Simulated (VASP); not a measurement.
**Al2P3: single point with PBE**

Al2P3:

```xyz
5
Lattice="-1.7149 2.9719 -0.0002 -3.7830 -0.2023 0.1016 -2.0294 0.8101 7.2791" Properties=species:S:1:pos:R:3 pbc="T T T"
Al   -3.6300    1.8667    1.4802
Al   -3.8986    1.7120    5.9032
P     0.0048    0.0027   -0.0027
P    -6.0209    2.4682    4.5204
P    -1.5098    1.1099    2.8600
```

```json
{"Program": "VASP 6.6.1", "Task": "single point", "Functional": "PBE", "Potentials or basis": "VASP PAW PBE potentials, release 64 (Al, P)", "Cutoff": "520 eV", "k mesh": "8 × 8 × 8", "Occupations": "gaussian, width 0.1 eV", "Spin": "no spin polarisation"}
```

```
Pressure               : -0.1 GPa
Largest force          : 0.029 eV/Å
Band gap on the k mesh : zero (an odd number of electrons rules out a gap without spin polarisation)
```

Forces on the atoms (eV/Å):
```
Al   0.000  0.000 -0.003
Al  -0.001  0.000  0.003
P    0.001  0.000  0.000
P   -0.001  0.000 -0.029
P    0.001  0.000  0.029
```

Stress tensor (GPa, compression positive):
```
-0.07  0.05 -0.02
 0.05 -0.13 -0.01
-0.02 -0.01 -0.10
```

Levels at points of the mesh, in eV from the Fermi level:
```csv
k point,band 6,band 7,band 8,band 9,band 10,band 11,band 12,band 13,band 14,band 15
"(0.00, 0.00, 0.00)",-2.80,-2.36,-1.53,-0.59,-0.53,1.42,2.01,2.13,2.25,3.76
"(0.50, 0.00, 0.00)",-6.17,-3.58,-3.04,-2.52,-2.28,-1.24,0.05,1.16,3.10,3.24
"(0.00, 0.50, 0.00)",-5.18,-3.48,-3.36,-3.02,-1.88,0.36,1.08,1.69,3.76,3.99
"(0.50, 0.50, 0.00)",-4.91,-4.08,-3.78,-3.20,-1.88,-1.31,0.38,0.57,1.62,3.51
"(0.00, 0.00, 0.50)",-2.44,-1.80,-0.64,-0.46,-0.20,0.56,1.83,1.83,2.45,3.23
"(0.50, 0.00, 0.50)",-4.91,-4.08,-3.78,-3.20,-1.88,-1.31,0.38,0.57,1.62,3.51
"(0.00, 0.50, 0.50)",-5.57,-3.58,-2.97,-1.43,-1.28,-0.74,0.66,0.75,2.14,4.64
"(0.50, 0.50, 0.50)",-6.17,-3.58,-3.04,-2.52,-2.28,-1.24,0.05,1.16,3.10,3.24
```

It took 15 min on 1 thread of AMD EPYC 7R13, on a shared host, peak memory 0.4 GiB.

Caveat: an odd number of electrons without spin polarisation forces a metal; a magnetic or distorted state may lie lower.
